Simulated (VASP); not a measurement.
# InGa3As4 (I-42m) in VASP: further runs

The runs below take InGa3As4 through single point, with PBE.

All numbers are computed with VASP 6.6.1; they aren't measurements. Logs are shortened: lines on timing, memory, paths and dates and some standing lists are left out, and cuts for length are marked.

## 1. The cell of the first run

It takes space group I-42m (No. 121, tetragonal). Conventional cell: a = 5.780 Å, b = 5.780 Å, c = 11.538 Å, α = 90.00°, β = 90.00°, γ = 90.00°. Ga (site symmetry -4) has 4 As at 2.47 Å within 3.3 Å. Within 3.2 Å of Ga (site symmetry -42m) lie 4 As at 2.45 Å. As (site symmetry m) has 3 Ga at 2.45 to 2.47 Å and 1 In at 2.62 Å within 3.2 Å. In (site symmetry -42m) has 4 As at 2.62 Å within 3.5 Å.

## 2. Single point, PBE

Contents of INCAR:

```
SYSTEM = InGa3As4
  PREC = Accurate
  ENCUT = 520
  EDIFF = 1E-6
  ISMEAR = -1
  SIGMA = 0.02
  LREAL = .FALSE.
  LASPH = .TRUE.
  NELM = 100
  ALGO = Normal
  ISIF = 2
  LWAVE = .FALSE.
  LCHARG = .TRUE.
  GGA = PE
  LELF = .TRUE.
  LVHAR = .TRUE.
  NBANDS = 46
```

Contents of KPOINTS:

```
regular mesh
0
G
  6 6 6
  0 0 0
```

Contents of POSCAR:

```
InGa3As4
1.0
   -2.8900440255      2.8900440255      5.7688141672
    2.8900440255     -2.8900440255      5.7688141672
    2.8900440255      2.8900440255     -5.7688141672
Ga As In
3 4 1
Direct
    0.7500000000      0.2500000000      0.5000000000
    0.5000000000      0.5000000000      0.0000000000
    0.2500000000      0.7500000000      0.5000000000
    0.1327533333      0.6075492582      0.0000000000
    0.8672466667      0.8672466667      0.4747959249
    0.6075492582      0.1327533333      0.0000000000
    0.3924507418      0.3924507418      0.5252040751
    0.0000000000      0.0000000000      0.0000000000
```

Potentials or basis: VASP PAW PBE potentials, release 64 (Ga_d, As, In_d).

On the command line:

```bash
$ cat potpaw_PBE.64/Ga_d/POTCAR potpaw_PBE.64/As/POTCAR potpaw_PBE.64/In_d/POTCAR > POTCAR
$ mpirun -np 1 vasp_std > vasp.out
```

OUTCAR:

```text
SYSTEM = InGa3As4
   PREC = Accurate
   ENCUT = 520
   EDIFF = 1E-6
   ISMEAR = -1
   LREAL = .FALSE.
   LASPH = .TRUE.
   NELM = 100
   ISIF = 2
   GGA = PE

 ion  position               nearest neighbor table
   1  0.750  0.250  0.500-   4 2.47   5 2.47   7 2.47   6 2.47
   2  0.500  0.500  0.000-   5 2.45   7 2.45   6 2.45   4 2.45
   3  0.250  0.750  0.500-   5 2.47   6 2.47   7 2.47   4 2.47
   4  0.133  0.608  0.000-   2 2.45   3 2.47   1 2.47   8 2.62
   5  0.867  0.867  0.475-   2 2.45   1 2.47   3 2.47   8 2.62
   6  0.608  0.133  0.000-   2 2.45   1 2.47   3 2.47   8 2.62
   7  0.392  0.392  0.525-   2 2.45   1 2.47   3 2.47   8 2.62
   8  0.000  0.000  0.000-   7 2.62   4 2.62   6 2.62   5 2.62

  LATTYP: Found a body centered tetragonal cell.
 ALAT       =     5.7800880510
 C/A-ratio  =     1.9960990616

  Lattice vectors:

 A1 = (  -2.8900440255,   2.8900440255,   5.7688141672)
 A2 = (   2.8900440255,  -2.8900440255,   5.7688141672)
 A3 = (   2.8900440255,   2.8900440255,  -5.7688141672)

Analysis of symmetry for initial positions (statically):
=====================================================================
 Subroutine PRICEL returns:
 Original cell was already a primitive cell.

 Routine SETGRP: Setting up the symmetry group for a
 body centered tetragonal supercell.

 Subroutine GETGRP returns: Found  8 space group operations
 (whereof  8 operations were pure point group operations)
 out of a pool of 16 trial point group operations.

The static configuration has the point symmetry D_2d.

Analysis of symmetry for dynamics (positions and initial velocities):
=====================================================================
 Subroutine PRICEL returns:
 Original cell was already a primitive cell.

 Routine SETGRP: Setting up the symmetry group for a
 body centered tetragonal supercell.

 Subroutine GETGRP returns: Found  8 space group operations
 (whereof  8 operations were pure point group operations)
 out of a pool of 16 trial point group operations.

The dynamic configuration has the point symmetry D_2d.

 Subroutine INISYM returns: Found  8 space group operations
 (whereof  8 operations are pure point group operations),
 and found     1 'primitive' translations

----------------------------------------------------------------------------------------

                                     Primitive cell

  volume of cell :     192.7327

  direct lattice vectors                    reciprocal lattice vectors
    -2.890044025  2.890044025  5.768814167     0.000000000  0.173007745  0.086672925
     2.890044025 -2.890044025  5.768814167     0.173007745  0.000000000  0.086672925
     2.890044025  2.890044025 -5.768814167     0.173007745  0.173007745  0.000000000

  length of vectors
     7.069931105  7.069931105  7.069931105     0.193504201  0.193504201  0.244669899

  position of ions in fractional coordinates (direct lattice)
     0.750000000  0.250000000  0.500000000
     0.500000000  0.500000000  0.000000000
     0.250000000  0.750000000  0.500000000
     0.132753333  0.607549258  0.000000000
     0.867246667  0.867246667  0.474795925
     0.607549258  0.132753333  0.000000000
     0.392450742  0.392450742  0.525204075
     0.000000000  0.000000000  0.000000000

  ion indices of the primitive-cell ions
   primitive index   ion index
                 1           1
                 2           2
                 3           3
                 4           4
                 5           5
                 6           6
                 7           7
                 8           8

----------------------------------------------------------------------------------------

 KPOINTS: regular mesh

Automatic generation of k-mesh.
 Grid dimensions read from file:
 generate k-points for:    6    6    6

 Generating k-lattice:

  Cartesian coordinates                     Fractional coordinates (reciprocal lattice)
     0.000000000  0.028834624  0.014445488     0.166666667 -0.000000000  0.000000000
     0.028834624  0.000000000  0.014445488    -0.000000000  0.166666667  0.000000000
     0.028834624  0.028834624  0.000000000     0.000000000  0.000000000  0.166666667

  Length of vectors
     0.032250700  0.032250700  0.040778317

  Shift w.r.t. Gamma in fractional coordinates (k-lattice)
     0.000000000  0.000000000  0.000000000

 Subroutine IBZKPT returns following result:
 ===========================================

 Found     30 irreducible k-points:

 Following reciprocal coordinates:
            Coordinates               Weight
  0.000000  0.000000  0.000000      1.000000
  0.166667 -0.000000  0.000000      8.000000
  0.333333  0.000000 -0.000000      8.000000
  0.500000 -0.000000  0.000000      4.000000
  0.166667  0.166667  0.000000      8.000000
  0.333333  0.166667 -0.000000     16.000000
[... 16 lines left out ...]
 -0.333333 -0.333333  0.166667      8.000000
 -0.166667 -0.333333  0.166667      8.000000
 [... further k-points ...]
   k-points           NKPTS =     30   k-points in BZ     NKDIM =     30   number of bands    NBANDS=     46
   number of dos      NEDOS =    301   number of ions     NIONS =      8
   total plane-waves  NPLWV = 157464
   dimension x,y,z NGX =    54 NGY =   54 NGZ =   54
   dimension x,y,z NGXF=   108 NGYF=  108 NGZF=  108
   ions per type =               3   4   1
   NGX,Y,Z   is equivalent  to a cutoff of  12.70, 12.70, 12.70 a.u.
   NGXF,Y,Z  is equivalent  to a cutoff of  25.40, 25.40, 25.40 a.u.
 SYSTEM =  InGa3As4
   PREC   = accura    normal or accurate (medium, high low for compatibility)
   ISTART =      0    job   : 0-new  1-cont  2-samecut
   ICHARG =      2    charge: 1-file 2-atom 10-const
   ISPIN  =      1    spin polarized calculation?
   LNONCOLLINEAR =      F non collinear calculations
   LSORBIT =      F    spin-orbit coupling
   LASPH  =      T    aspherical Exc in radial PAW
   ENCUT  =  520.0 eV  38.22 Ry    6.18 a.u.  13.15 13.15 13.15*2*pi/ulx,y,z
   NELM   =    100;   NELMIN=  2; NELMDL= -5     # of ELM steps
   EDIFF  = 0.1E-05   stopping-criterion for ELM
   LREAL  =      F    real-space projection
   EDIFFG = 0.1E-04   stopping-criterion for IOM
   NSW    =      0    number of steps for IOM
   IBRION =     -1    ionic relax: 0-MD 1-quasi-New 2-CG
   NFREE  =      0    steps in history (QN), initial steepest desc. (CG)
   ISIF   =      2    stress and relaxation
   ISYM   =      2    0-nonsym 1-usesym 2-fastsym
   POTIM  = 0.5000    time-step for ionic-motion
   TEBEG  =    0.0;   TEEND  =   0.0 temperature during run
   PSTRESS=    0.0 pullay stress
   NELECT =      72.0000    total number of electrons
   NUPDOWN=      -1.0000    fix difference up-down
   EMIN   =  10.00;   EMAX   =-10.00  energy-range for DOS
   EFERMI =   0.00;   METHOD = LEGACY
   ISMEAR =    -1;   SIGMA  =   0.02  broadening in eV -4-tet -1-fermi 0-gaus
   EFERMI_NEDOS =   21; number of points for ismear=-14 and -15
   IALGO  =     38    algorithm
   IMIX   =      4    mixing-type and parameters
     AMIX     =   0.40;   BMIX     =  1.00
     AMIX_MAG =   1.60;   BMIX_MAG =  1.00
  volume/ion in A,a.u.               =      24.09       162.58
  Fermi-wavevector in a.u.,A,eV,Ry     =   1.179054  2.228090 18.914401  1.390169
  Thomas-Fermi vector in A             =   2.315372
   LORBIT       =      0    0 simple, 1 ext, 2 COOP (PROOUT), +10 PAW based schemes
   GGA     = PE    functional components
   LHFCALC =     F    Hartree Fock is set to
   AEXX    =    0.0000 exact exchange contribution
   IVDW    =     0    specifies the selected vdW correction
   LEPSILON=     F    determine dielectric tensor
   LRPA    =     F    only Hartree local field effects (RPA)
 non-spin polarized calculation
  energy-cutoff  :      520.00
  volume of cell :      192.73
 maximum number of plane-waves:      5224
 NGX is ok and might be reduce to    54
   NGX = 27   NGY = 27   NGZ = 27

 number of electron      72.0000009 magnetization

 Free energy of the ion-electron system (eV)
  ---------------------------------------------------
  ext. energy  EPLUGINS =         0.00000000
  ---------------------------------------------------
  free energy    TOTEN  =       -32.39505221 eV

  energy without entropy =      -32.39500991  energy(sigma->0) =      -32.39503106

 E-fermi :   4.0992     XC(G=0):  -9.4101

 val. band max:        4.0078246958   @ k =   0.0000   0.0000   0.0000
 cond. band min:       4.1753543312   @ k =   0.0000   0.0000   0.0000
 fundamental gap:      0.1675296354
 Fermi energy:         4.0991548353

 k-point     1 :       0.0000    0.0000    0.0000
  band No.  band energies     occupation
      1     -10.8724      2.00000
      2     -10.8595      2.00000
      3     -10.8595      2.00000
      4     -10.7890      2.00000
      5     -10.7890      2.00000
      6     -10.7613      2.00000
[... 38 lines left out ...]
     45       8.6259      0.00000
     46       8.6260      0.00000

 k-point     2 :       0.1667   -0.0000    0.0000
  band No.  band energies     occupation
      1     -10.8690      2.00000
      2     -10.8590      2.00000
      3     -10.8564      2.00000
      4     -10.7948      2.00000
      5     -10.7879      2.00000
      6     -10.7648      2.00000
[... 38 lines left out ...]
     45       8.4032      0.00000
     46       9.0969      0.00000

 k-point     3 :       0.3333    0.0000   -0.0000
  band No.  band energies     occupation
      1     -10.8619      2.00000
      2     -10.8574      2.00000
      3     -10.8468      2.00000
      4     -10.8102      2.00000
      5     -10.7855      2.00000
      6     -10.7730      2.00000
[... 38 lines left out ...]
     45       9.0385      0.00000
     46       9.3258      0.00000

 k-point     4 :       0.5000   -0.0000    0.0000
  band No.  band energies     occupation
      1     -10.8581      2.00000
      2     -10.8563      2.00000
      3     -10.8339      2.00000
      4     -10.8261      2.00000
      5     -10.7813      2.00000
      6     -10.7807      2.00000
[... 920 lines left out ...]
     45       8.7161      0.00000
     46       8.9986      0.00000

 k-point    23 :      -0.3333   -0.3333    0.1667
  band No.  band energies     occupation
      1     -10.8634      2.00000
      2     -10.8583      2.00000
      3     -10.8577      2.00000
      4     -10.8009      2.00000
      5     -10.7856      2.00000
      6     -10.7675      2.00000
[... 38 lines left out ...]
     45       9.0266      0.00000
     46       9.3824      0.00000

 k-point    24 :      -0.1667   -0.3333    0.1667
  band No.  band energies     occupation
      1     -10.8641      2.00000
      2     -10.8624      2.00000
      3     -10.8596      2.00000
      4     -10.7942      2.00000
      5     -10.7867      2.00000
      6     -10.7645      2.00000
[... 38 lines left out ...]
     45       8.4048      0.00000
     46       9.0041      0.00000

 [... further k-points ...]
[... 5 lines left out ...]
  --------------------------------------------------------------------------------------
  -------------------------------------------------------------------------------------
  Total        3.1703350      3.1703350      3.1716480      0.0000000      0.0000000      0.0000000
  in kB       26.3548340     26.3548340     26.3657489      0.0000000      0.0000000      0.0000000
  external PRESSURE =      26.3584723 kB  Pullay stress =       0.0000000 kB

 VOLUME and BASIS-vectors are now :
 -----------------------------------------------------------------------------
  energy-cutoff  :      520.00
  volume of cell :      192.73
      direct lattice vectors                 reciprocal lattice vectors
    -2.890044025  2.890044025  5.768814167     0.000000000  0.173007745  0.086672925
     2.890044025 -2.890044025  5.768814167     0.173007745  0.000000000  0.086672925
     2.890044025  2.890044025 -5.768814167     0.173007745  0.173007745  0.000000000

 POSITION                                       TOTAL-FORCE (eV/Angst)
 -----------------------------------------------------------------------------------
      0.00000      2.89004      2.88441        -0.000000     -0.000000      0.000000
      0.00000      0.00000      5.76881        -0.000000     -0.000000      0.000000
      2.89004      0.00000      2.88441        -0.000000     -0.000000      0.000000
      1.37218     -1.37218      4.27067         0.009098     -0.009098     -0.002439
      1.37218      1.37218      7.26696         0.009098      0.009098      0.002439
     -1.37218      1.37218      4.27067        -0.009098      0.009098     -0.002439
      1.51786      1.51786      1.49815        -0.009098     -0.009098      0.002439
      0.00000      0.00000      0.00000        -0.000000     -0.000000      0.000000
 -----------------------------------------------------------------------------------
    total drift:                                0.000010      0.000010      0.000003

  FREE ENERGIE OF THE ION-ELECTRON SYSTEM (eV)
  ---------------------------------------------------
  free  energy   TOTEN  =       -32.3950522141 eV

  energy  without entropy=      -32.3950099106  energy(sigma->0) =      -32.39503106
```

Wall time 4.8 min (1 thread of Intel Xeon 6975P-C (Granite Rapids), shared host); peak memory 0.53 GiB.

Results:

```
Free energy            : -32.3951 eV
Pressure               : 2.6 GPa
Largest force          : 0.013 eV/Å
Band gap on the k mesh : 0.17 eV, direct
```

Forces on the atoms (eV/Å):
```
Ga   0.000  0.000  0.000
Ga   0.000  0.000  0.000
Ga   0.000  0.000  0.000
As   0.009 -0.009 -0.002
As   0.009  0.009  0.002
As  -0.009  0.009 -0.002
As  -0.009 -0.009  0.002
In   0.000  0.000  0.000
```

Caveat: spin-orbit coupling is left out, which moves the levels of the heavy elements.

## 3. Single point, PBE

This run uses another cell than the first one, of 25.10 Å³/atom, 1.042 times its volume.

Contents of INCAR:

```
  PREC = Accurate
  ENCUT = 520
  EDIFF = 1E-6
  ISMEAR = -1
  SIGMA = 0.02
  LREAL = F
  LASPH = T
  NELM = 100
  ALGO = Normal
  ISIF = 2
  LWAVE = F
  LCHARG = T
  GGA = PE
  LELF = T
  LVHAR = T
  NBANDS = 46
```

Contents of KPOINTS:

```
Automatic mesh
0
Gamma
  6 6 6
```

Contents of POSCAR:

```
InGa3As4
1.0
   -2.9293390672      2.9293390672      5.8499333111
    2.9293390672     -2.9293390672      5.8499333111
    2.9293390672      2.9293390672     -5.8499333111
Ga As In
3 4 1
Direct
    0.7500000000      0.2500000000      0.5000000000
    0.5000000000      0.5000000000      0.0000000000
    0.2500000000      0.7500000000      0.5000000000
    0.1325819758      0.6079966022      0.0000000000
    0.8674180242      0.8674180242      0.4754146264
    0.6079966022      0.1325819758      0.0000000000
    0.3920033978      0.3920033978      0.5245853736
    0.0000000000      0.0000000000      0.0000000000
```

Potentials or basis: VASP PAW PBE potentials, release 64 (Ga_d, As, In_d).

On the command line:

```bash
$ cat potpaw_PBE.64/Ga_d/POTCAR potpaw_PBE.64/As/POTCAR potpaw_PBE.64/In_d/POTCAR > POTCAR
$ mpirun -np 1 vasp_std > vasp.out
```

It took 4.7 min on 1 thread of Intel Xeon 6975P-C (Granite Rapids), shared host; peak memory 0.55 GiB.

Results (log left out):

```yaml
Free_energy: -32.4634 eV
Pressure: 0.1 GPa
Largest_force: 0.008 eV/Å
Band_gap_on_the_k_mesh: zero (filled and empty bands touch)
```

Forces on the atoms (eV/Å):
```
Ga   0.000  0.000  0.000
Ga   0.000  0.000  0.000
Ga   0.000  0.000  0.000
As   0.006 -0.006  0.000
As   0.006  0.006  0.000
As  -0.006  0.006  0.000
As  -0.006 -0.006  0.000
In   0.000  0.000  0.000
```

Levels at points of the mesh, in eV from the Fermi level:
| k point | band 32 | band 33 | band 34 | band 35 | band 36 | band 37 | band 38 | band 39 | band 40 | band 41 |
| --- | --- | --- | --- | --- | --- | --- | --- | --- | --- | --- |
| (0.00, 0.00, 0.00) | -2.38 | -2.38 | -0.11 | -0.05 | 0.00 | 0.00 | 1.57 | 1.74 | 3.72 | 3.72 |
| (0.50, 0.00, 0.00) | -2.20 | -2.15 | -1.82 | -1.17 | -1.12 | 2.60 | 3.02 | 3.04 | 3.15 | 3.34 |
| (0.50, 0.50, 0.00) | -1.18 | -1.12 | -1.03 | -0.86 | -0.85 | 0.69 | 0.97 | 2.28 | 2.80 | 4.45 |
| (0.50, 0.50, 0.50) | -2.30 | -1.69 | -1.69 | -1.30 | -1.30 | 1.59 | 1.59 | 1.66 | 1.86 | 1.99 |

Caveat: spin-orbit coupling is left out, which moves the levels of the heavy elements.
